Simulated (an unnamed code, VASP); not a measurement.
## Two plane-wave programs on TiSn2O6

```xyz
9
Lattice="7.4779 -1.5795 0.0000 7.4779 1.5795 0.0000 -0.2643 0.0000 4.8207" Properties=species:S:1:pos:R:3 pbc="T T T"
Ti    7.3458   -1.3834    2.4103
Sn    4.8885   -0.0219    4.7162
Sn    9.8031   -0.0219    0.1045
O     6.4081   -0.0306    3.2723
O    11.3699   -0.0241    3.7928
O     1.1788   -0.0213    3.8752
O    13.5127   -0.0213    0.9454
O     3.3217   -0.0241    1.0279
O     8.2835   -0.0306    1.5483
```

Change from the starting cell: the structure that the rattled cell fell into.

Alike in both runs: task single point; functional PBE; k mesh 6 × 6 × 4; occupations gaussian, width 0.1 eV; no spin polarisation.

|  | VASP | unnamed code |
| --- | --- | --- |
| version | VASP 6.6.1 | unnamed code |
| potentials or method | VASP PAW PBE potentials, release 64 (Ti_sv, Sn_d, O) | scalar-relativistic, plane waves, PAW |
| plane-wave cutoff (eV) | 520 | 420 |
| valence electrons in the cell | 76 | 76 |

|  | VASP | unnamed code | unnamed code less VASP |
| --- | --- | --- | --- |
| gap on the k mesh at the Fermi level (eV) | 2.16 | 2.19 | +0.029 |
| least direct gap on the mesh (eV) | 2.29 | 2.30 | +0.017 |
| pressure (GPa) | 0.6 | 0.0 | -0.60 |
| traceless stress, the component that is largest in VASP (GPa) | -0.10 | 0.07 | +0.165 |
| rms of the force components (eV/Å) | 0.030 | 0.007 | -0.0232 |

Atom by atom the forces differ by 0.027 eV/Å (rms over components).

Cost of the runs:

- unnamed code: 3 s of wall time on 4 threads of an AMD EPYC 9R45 (Zen 5), started by `dft run input.yaml --threads 4 --pin off --max-ram 8192MiB --backend cpu --events-out ev --progress --plain --runs-dir out`.

Each time is that of a single run on a host shared with other jobs, which can slow it. A run may also have computed things that aren't shown. The unnamed code was a development build.
